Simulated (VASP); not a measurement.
# MgSe (F-43m) in VASP: single point with HSE06

Aim: the single point of MgSe with HSE06.

All numbers are computed with VASP 6.6.1; they aren't measurements. Logs are shortened: lines on timing, memory, paths and dates and some standing lists are left out, and cuts for length are marked.

### 1 The cell of the first run

The structure is cubic, space group F-43m (No. 216). The conventional cell has a = 5.929 Å, b = 5.929 Å, c = 5.929 Å, α = 90.00°, β = 90.00°, γ = 90.00°. Mg (site symmetry -43m) has 4 Se at 2.57 Å within 3.4 Å. Se (site symmetry -43m) has 4 Mg at 2.57 Å within 3.4 Å.

### 2 Single point, HSE06

POSCAR reads:

```
MgSe
1.0
    0.0000000000      2.9646519601      2.9646519601
    2.9646519601      0.0000000000      2.9646519601
    2.9646519601      2.9646519601      0.0000000000
Mg Se
1 1
Direct
    0.0000000000      0.0000000000      0.0000000000
    0.2500000000      0.2500000000      0.2500000000
```

INCAR.step1 reads:

```
SYSTEM = MgSe
PREC = Accurate ; ENCUT = 520
EDIFF = 1E-5 ; ISMEAR = 0
SIGMA = 0.01 ; LREAL = .False.
LASPH = .True. ; NELM = 120
ALGO = Normal ; ISIF = 2
LWAVE = .True. ; LCHARG = .False.
NBANDS = 11 ; GGA = PE
GGA_COMPAT = .False.
```

INCAR.step2 reads:

```
SYSTEM = MgSe
PREC = Accurate ; ENCUT = 520
EDIFF = 1E-6 ; ISMEAR = 0
SIGMA = 0.01 ; LREAL = .False.
LASPH = .True. ; NELM = 120
ALGO = Normal ; ISIF = 2
LWAVE = .False. ; LCHARG = .False.
GGA = PE ; LHFCALC = .True.
HFSCREEN = 0.2079 ; PRECFOCK = Normal
NBANDS = 11 ; ISTART = 1
GGA_COMPAT = .False.
```

KPOINTS reads:

```
regular mesh
0
Gamma
  6 6 6
  0 0 0
```

Potentials or basis: VASP PAW PBE potentials, release 64 (Mg, Se).

On the command line:

```
cat potpaw_PBE.64/Mg/POTCAR potpaw_PBE.64/Se/POTCAR > POTCAR
cp INCAR.step1 INCAR
mpirun -np 1 vasp_std > vasp.out
cp INCAR.step2 INCAR
mpirun -np 1 vasp_std > vasp.out
```

OUTCAR:

```text
SYSTEM = MgSe
   PREC = Accurate
   ENCUT = 520
   EDIFF = 1E-6
   ISMEAR = 0
   LREAL = .False.
   LASPH = .True.
   NELM = 120
   ISIF = 2
   GGA = PE
   LHFCALC = .True.
   HFSCREEN = 0.2079
   PRECFOCK = Normal
   ISTART = 1

 ion  position               nearest neighbor table
   1  0.000  0.000  0.000-   2 2.57   2 2.57   2 2.57   2 2.57
   2  0.250  0.250  0.250-   1 2.57   1 2.57   1 2.57   1 2.57

  LATTYP: Found a face centered cubic cell.
 ALAT       =     5.9293039202

  Lattice vectors:

 A1 = (   0.0000000000,   2.9646519601,   2.9646519601)
 A2 = (   2.9646519601,   0.0000000000,   2.9646519601)
 A3 = (   2.9646519601,   2.9646519601,   0.0000000000)

Analysis of symmetry for initial positions (statically):
=====================================================================
 Subroutine PRICEL returns:
 Original cell was already a primitive cell.

 Routine SETGRP: Setting up the symmetry group for a
 face centered cubic supercell.

 Subroutine GETGRP returns: Found 24 space group operations
 (whereof 24 operations were pure point group operations)
 out of a pool of 48 trial point group operations.

The static configuration has the point symmetry T_d .

Analysis of symmetry for dynamics (positions and initial velocities):
=====================================================================
 Subroutine PRICEL returns:
 Original cell was already a primitive cell.

 Routine SETGRP: Setting up the symmetry group for a
 face centered cubic supercell.

 Subroutine GETGRP returns: Found 24 space group operations
 (whereof 24 operations were pure point group operations)
 out of a pool of 48 trial point group operations.

The dynamic configuration has the point symmetry T_d .

 Subroutine INISYM returns: Found 24 space group operations
 (whereof 24 operations are pure point group operations),
 and found     1 'primitive' translations

----------------------------------------------------------------------------------------

                                     Primitive cell

  volume of cell :      52.1136

  direct lattice vectors                    reciprocal lattice vectors
     0.000000000  2.964651960  2.964651960    -0.168653861  0.168653861  0.168653861
     2.964651960  0.000000000  2.964651960     0.168653861 -0.168653861  0.168653861
     2.964651960  2.964651960  0.000000000     0.168653861  0.168653861 -0.168653861

  length of vectors
     4.192651010  4.192651010  4.192651010     0.292117056  0.292117056  0.292117056

  position of ions in fractional coordinates (direct lattice)
     0.000000000  0.000000000  0.000000000
     0.250000000  0.250000000  0.250000000

  ion indices of the primitive-cell ions
   primitive index   ion index
                 1           1
                 2           2

----------------------------------------------------------------------------------------

 KPOINTS: regular mesh

Automatic generation of k-mesh.
 Grid dimensions read from file:
 generate k-points for:    6    6    6

 Generating k-lattice:

  Cartesian coordinates                     Fractional coordinates (reciprocal lattice)
    -0.028108977  0.028108977  0.028108977     0.166666667  0.000000000  0.000000000
     0.028108977 -0.028108977  0.028108977     0.000000000  0.166666667  0.000000000
     0.028108977  0.028108977 -0.028108977     0.000000000  0.000000000  0.166666667

  Length of vectors
     0.048686176  0.048686176  0.048686176

  Shift w.r.t. Gamma in fractional coordinates (k-lattice)
     0.000000000  0.000000000  0.000000000

 Subroutine IBZKPT returns following result:
 ===========================================

 Found     16 irreducible k-points:

 Following reciprocal coordinates:
            Coordinates               Weight
  0.000000  0.000000  0.000000      1.000000
  0.166667  0.000000  0.000000      8.000000
  0.333333  0.000000  0.000000      8.000000
  0.500000  0.000000  0.000000      4.000000
  0.166667  0.166667  0.000000      6.000000
  0.333333  0.166667  0.000000     24.000000
[... 8 lines left out ...]
 -0.333333  0.333333  0.166667     24.000000
 -0.333333  0.500000  0.166667     12.000000
   k-points           NKPTS =     16   k-points in BZ     NKDIM =    216   number of bands    NBANDS=     11
   number of dos      NEDOS =    301   number of ions     NIONS =      2
   total plane-waves  NPLWV =  32768
   dimension x,y,z NGX =    32 NGY =   32 NGZ =   32
   dimension x,y,z NGXF=    64 NGYF=   64 NGZF=   64
   ions per type =               1   1
   NGX,Y,Z   is equivalent  to a cutoff of  12.69, 12.69, 12.69 a.u.
   NGXF,Y,Z  is equivalent  to a cutoff of  25.38, 25.38, 25.38 a.u.
 SYSTEM =  MgSe
   PREC   = accura    normal or accurate (medium, high low for compatibility)
   ISTART =      1    job   : 0-new  1-cont  2-samecut
   ICHARG =      0    charge: 1-file 2-atom 10-const
   ISPIN  =      1    spin polarized calculation?
   LNONCOLLINEAR =      F non collinear calculations
   LSORBIT =      F    spin-orbit coupling
   LASPH  =      T    aspherical Exc in radial PAW
   ENCUT  =  520.0 eV  38.22 Ry    6.18 a.u.   7.80  7.80  7.80*2*pi/ulx,y,z
   NELM   =    120;   NELMIN=  2; NELMDL=  0     # of ELM steps
   EDIFF  = 0.1E-05   stopping-criterion for ELM
   LREAL  =      F    real-space projection
   EDIFFG = 0.1E-04   stopping-criterion for IOM
   NSW    =      0    number of steps for IOM
   IBRION =     -1    ionic relax: 0-MD 1-quasi-New 2-CG
   NFREE  =      0    steps in history (QN), initial steepest desc. (CG)
   ISIF   =      2    stress and relaxation
   ISYM   =      3    0-nonsym 1-usesym 2-fastsym
   POTIM  = 0.5000    time-step for ionic-motion
   TEBEG  =    0.0;   TEEND  =   0.0 temperature during run
   PSTRESS=    0.0 pullay stress
   NELECT =       8.0000    total number of electrons
   NUPDOWN=      -1.0000    fix difference up-down
   EMIN   =  10.00;   EMAX   =-10.00  energy-range for DOS
   EFERMI =   0.00;   METHOD = LEGACY
   ISMEAR =     0;   SIGMA  =   0.01  broadening in eV -4-tet -1-fermi 0-gaus
   EFERMI_NEDOS =   21; number of points for ismear=-14 and -15
   IALGO  =     38    algorithm
   IMIX   =      1    mixing-type and parameters
     AMIX     =   0.40;   BMIX     =  1.00
     AMIX_MAG =   1.60;   BMIX_MAG =  1.00
  volume/ion in A,a.u.               =      26.06       175.84
  Fermi-wavevector in a.u.,A,eV,Ry     =   0.876572  1.656482 10.454433  0.768379
  Thomas-Fermi vector in A             =   1.996401
   LORBIT       =      0    0 simple, 1 ext, 2 COOP (PROOUT), +10 PAW based schemes
   GGA     = PE    functional components
   LHFCALC =     T    Hartree Fock is set to
   PRECFOCK=normal    Normal, Fast or Accurate (Low or Medium for compatibility)
   ENCUT4O =  -1.0   cutoff for four orbital integrals eV
   NKREDX  =     1    reduce k-point grid by
   NKREDY  =     1    reduce k-point grid by
   NKREDZ  =     1    reduce k-point grid by
   AEXX    =    0.2500 exact exchange contribution
   HFSCREEN=    0.2079 screening length (either q_TF or 0.3 A-1)
   HFSCREENC=   0.2079 screening length for correlation (either q_TF or 0.3 A-1)
   ENCUTFOCK=  -1.0 apply spherical cutoff to Coloumb kernel
   IVDW    =     0    specifies the selected vdW correction
   LEPSILON=     F    determine dielectric tensor
   LRPA    =     F    only Hartree local field effects (RPA)
 non-spin polarized calculation
 Gauss-broadening in eV      SIGMA  =   0.01
  energy-cutoff  :      520.00
  volume of cell :       52.11
 maximum number of plane-waves:      1420
  NGX = 24; NGY = 24; NGZ = 24

 number of electron       7.9999999 magnetization

 Free energy of the ion-electron system (eV)
  ---------------------------------------------------
  ext. energy  EPLUGINS =         0.00000000
  ---------------------------------------------------
  free energy    TOTEN  =        -8.79183789 eV

  energy without entropy =       -8.79183789  energy(sigma->0) =       -8.79183789

 E-fermi :   0.1673     XC(G=0):  -6.8849

 val. band max:        0.0540494618   @ k =   0.0000   0.0000   0.0000
 cond. band min:       3.7014363607   @ k =   0.0000   0.0000   0.0000
 fundamental gap:      3.6473868989
 Fermi energy:         0.1673267295

 k-point     1 :       0.0000    0.0000    0.0000
  band No.  band energies     occupation
      1     -12.6591      2.00000
      2       0.0540      2.00000
      3       0.0540      2.00000
      4       0.0540      2.00000
      5       3.7014      0.00000
      6       8.2973      0.00000
      7       8.2973      0.00000
      8       8.2973      0.00000
      9      11.5833      0.00000
     10      11.5833      0.00000
     11      13.0187      0.00000

 k-point     2 :       0.1667    0.0000    0.0000
  band No.  band energies     occupation
      1     -12.5145      2.00000
      2      -1.1735      2.00000
      3      -0.0566      2.00000
      4      -0.0566      2.00000
      5       4.7973      0.00000
      6       8.1021      0.00000
      7       8.5696      0.00000
      8       8.5696      0.00000
      9      10.8421      0.00000
     10      10.8421      0.00000
     11      12.6331      0.00000

 k-point     3 :       0.3333    0.0000    0.0000
  band No.  band energies     occupation
      1     -12.1948      2.00000
      2      -2.7865      2.00000
      3      -0.2573      2.00000
      4      -0.2573      2.00000
      5       5.3821      0.00000
      6       8.3469      0.00000
      7       8.3469      0.00000
      8       8.9174      0.00000
      9      11.7721      0.00000
     10      11.7721      0.00000
     11      12.0126      0.00000
[... 155 lines left out ...]
 k-point    15 :      -0.3333    0.3333    0.1667
  band No.  band energies     occupation
      1     -11.8546      2.00000
      2      -2.8499      2.00000
      3      -1.8413      2.00000
      4      -0.9880      2.00000
      5       6.3631      0.00000
      6       7.4163      0.00000
      7       9.0766      0.00000
      8       9.8923      0.00000
      9      11.4615      0.00000
     10      13.5370      0.00000
     11      15.1402      0.00000

 k-point    16 :      -0.3333    0.5000    0.1667
  band No.  band energies     occupation
      1     -11.7994      2.00000
      2      -2.8336      2.00000
      3      -1.7235      2.00000
      4      -1.3847      2.00000
      5       5.5502      0.00000
      6       7.2602      0.00000
      7       9.7431      0.00000
      8      10.1624      0.00000
      9      12.9291      0.00000
     10      14.3959      0.00000
     11      15.0300      0.00000

------------------------ aborting loop because EDIFF is reached ----------------------------------------

  FORCE on cell =-STRESS in cart. coord.  units (eV):
  Direction    XX          YY          ZZ          XY          YZ          ZX
  --------------------------------------------------------------------------------------
  -------------------------------------------------------------------------------------
  Total        0.1306467      0.1306467      0.1306467      0.0000000      0.0000000      0.0000000
  in kB        4.0165926      4.0165926      4.0165926      0.0000000      0.0000000      0.0000000
  external PRESSURE =       4.0165926 kB  Pullay stress =       0.0000000 kB

 VOLUME and BASIS-vectors are now :
 -----------------------------------------------------------------------------
  energy-cutoff  :      520.00
  volume of cell :       52.11
      direct lattice vectors                 reciprocal lattice vectors
     0.000000000  2.964651960  2.964651960    -0.168653861  0.168653861  0.168653861
     2.964651960  0.000000000  2.964651960     0.168653861 -0.168653861  0.168653861
     2.964651960  2.964651960  0.000000000     0.168653861  0.168653861 -0.168653861

 POSITION                                       TOTAL-FORCE (eV/Angst)
 -----------------------------------------------------------------------------------
      0.00000      0.00000      0.00000         0.000000      0.000000      0.000000
      1.48233      1.48233      1.48233        -0.000000     -0.000000     -0.000000
 -----------------------------------------------------------------------------------
    total drift:                               -0.000720     -0.000531     -0.000639

  FREE ENERGIE OF THE ION-ELECTRON SYSTEM (eV)
  ---------------------------------------------------
  free  energy   TOTEN  =        -8.7918378871 eV

  energy  without entropy=       -8.7918378871  energy(sigma->0) =       -8.79183789
```

Run time: 24 min. Hardware: 1 thread of Oxide Virtual Turin-like, shared host; peak memory 0.27 GiB.

Results:

* Free energy: -8.7918 eV
* Pressure: 0.4 GPa
* Band gap on the k mesh: 3.65 eV

Levels at points of the mesh, in eV from the valence-band top:
```
           k point  band 1  band 2  band 3  band 4  band 5  band 6  band 7  band 8  band 9
(0.00, 0.00, 0.00)  -12.71    0.00    0.00    0.00    3.65    8.24    8.24    8.24   11.53
(0.50, 0.00, 0.00)  -12.07   -3.50   -0.40   -0.40    5.26    8.02    8.02    9.33   12.90
(0.50, 0.50, 0.00)  -11.86   -3.21   -1.22   -1.22    4.31    5.88   12.14   12.68   12.68
```

Caveat: the PAW data sets were made with another functional, which shifts forces and pressure a little.
